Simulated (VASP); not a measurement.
TmI4: single point with PBE

TmI4:

```xyz
5
Lattice="7.7218 0.0000 0.0000 -3.8609 6.6873 0.0000 0.0000 0.0000 7.8529" Properties=species:S:1:pos:R:3 pbc="T T T"
Tm    3.8609    2.2291    3.8605
I     5.9026    1.0503    2.3061
I     3.8609    4.5866    2.3061
I     1.8192    1.0503    2.3061
I     3.8609    2.2291   -1.1879
```

The cell was generated, and may not be a known phase.

```json
{"Program": "VASP 6.6.1", "Task": "single point", "Functional": "PBE", "Potentials or basis": "VASP PAW PBE potentials, release 64 (Tm_3, I), 4f in core", "Cutoff": "500 eV", "k mesh": "3 × 3 × 2", "Occupations": "gaussian, width 0.2 eV", "Spin": "no spin polarisation", "Dipole correction": "no", "Further INCAR settings": "ALGO = Normal; EDIFF = 1e-06; NBANDS = 26"}
```

```json
{
  "Pressure": "0.6 GPa",
  "Largest force": "0.045 eV/Å",
  "Band gap on the k mesh": "zero (an odd number of electrons rules out a gap without spin polarisation)"
}
```

Forces in eV/Å, atoms in the order of the input:
```
Tm   0.000  0.000  0.016
I    0.038 -0.022 -0.011
I    0.000  0.044 -0.011
I   -0.038 -0.022 -0.011
I    0.000  0.000  0.018
```

Stress tensor (GPa, compression positive):
```
0.69 0.00 0.00
0.00 0.69 0.00
0.00 0.00 0.36
```

Levels at points of the mesh, in eV from the Fermi level:
| k point | band 15 | band 16 | band 17 | band 18 | band 19 | band 20 | band 21 | band 22 |
| --- | --- | --- | --- | --- | --- | --- | --- | --- |
| (0.00, 0.00, 0.00) | -0.70 | -0.70 | -0.10 | -0.10 | 0.02 | 3.34 | 3.72 | 3.72 |
| (0.00, 0.00, 0.50) | -0.78 | -0.78 | 0.02 | 0.05 | 0.05 | 3.54 | 3.61 | 3.61 |

Run time: 55 s on 1 thread of Intel(R) Xeon(R) 6975P-C (Granite Rapids), on a shared host, peak memory 0.46 GiB.

Caveat: the k points lie up to 0.40 Å⁻¹ apart, too coarse for converged energies and pressures of a metal; spin-orbit coupling is left out, which moves the levels of the heavy elements; this functional lacks dispersion, which binds layers or chains, so the pressure and a relaxed spacing across them are unreliable; the 4f electrons are frozen in the core, so they carry no moment and show no levels; an odd number of electrons without spin polarisation forces a metal; a magnetic or distorted state may lie lower; the run has no spin polarisation. Spin polarisation is off, so any magnetic state and its effect on volume and gap are missing.
